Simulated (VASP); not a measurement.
Input of a VASP 6.6.1 run:

File INCAR:

```
SYSTEM = CrGaC6N6
PREC = Accurate
ENCUT = 520
EDIFF = 1E-6
ISMEAR = 0
SIGMA = 0.1
LREAL = .FALSE.
LASPH = .TRUE.
NELM = 150
ALGO = Normal
ISIF = 2
LWAVE = .FALSE.
LCHARG = .TRUE.
ISPIN = 2
MAGMOM = 2.35 0 0 0 0 0 0 0 0 0 0 0 0 0
LORBIT = 11
LMAXMIX = 4
GGA = PE
LELF = .TRUE.
LVHAR = .TRUE.
NBANDS = 56
```

The input KPOINTS:

```
regular mesh
0
G
  2 2 2
  0 0 0
```

File POSCAR:

```
CrGaC6N6
1.0
    0.0000000000      5.2407766676      5.2407766676
    5.2407766676      0.0000000000      5.2407766676
    5.2407766676      5.2407766676      0.0000000000
Cr Ga C N
1 1 6 6
Direct
    0.0000000000      0.0000000000      0.0000000000
    0.5000000000      0.5000000000      0.5000000000
    0.8053913180      0.1946086820      0.1946086820
    0.1946086820      0.8053913180      0.1946086820
    0.1946086820      0.1946086820      0.8053913180
    0.1946086820      0.8053913180      0.8053913180
    0.8053913180      0.1946086820      0.8053913180
    0.8053913180      0.8053913180      0.1946086820
    0.6942906036      0.3057093964      0.3057093964
    0.3057093964      0.6942906036      0.3057093964
    0.3057093964      0.3057093964      0.6942906036
    0.3057093964      0.6942906036      0.6942906036
    0.6942906036      0.3057093964      0.6942906036
    0.6942906036      0.6942906036      0.3057093964
```

Potentials or basis: VASP PAW PBE potentials, release 64 (Cr_pv, Ga_d, C, N).

The run is started by

```console
$ cat potpaw_PBE.64/Cr_pv/POTCAR potpaw_PBE.64/Ga_d/POTCAR potpaw_PBE.64/C/POTCAR potpaw_PBE.64/N/POTCAR > POTCAR
$ mpirun -np 1 vasp_std > vasp.out
```

**Question.** Estimate the band gap on the k mesh.

**Answer.** 1.81 eV (least direct gap 1.82 eV).

**Question.** Predict the pressure.

**Answer.** 0.5 GPa.

**Question.** What does it give for the site moments?

**Answer.** Cr +2.56; Ga -0.01; C -0.05; N +0.07 μB.

Forces on the atoms (eV/Å):
```
Cr   0.000  0.000  0.000
Ga   0.000  0.000  0.000
C   -0.400  0.000  0.000
C    0.000 -0.400  0.000
C    0.000  0.000 -0.400
C    0.400  0.000  0.000
C    0.000  0.400  0.000
C    0.000  0.000  0.400
N    0.391  0.000  0.000
N    0.000  0.391  0.000
N    0.000  0.000  0.391
N   -0.391  0.000  0.000
N    0.000 -0.391  0.000
N    0.000  0.000 -0.391
```

Caveat: the k points lie up to 0.52 Å⁻¹ apart; a cell with one magnetic atom can't hold antiferromagnetic order, which such compounds often take. A k mesh can miss the band edges.

The PBE single point behind this (14 atoms in its input) took 6 min of wall time on one MPI rank of Intel Xeon Platinum 8259CL (Skylake/Cascade Lake). The host was shared, so the time is rough.
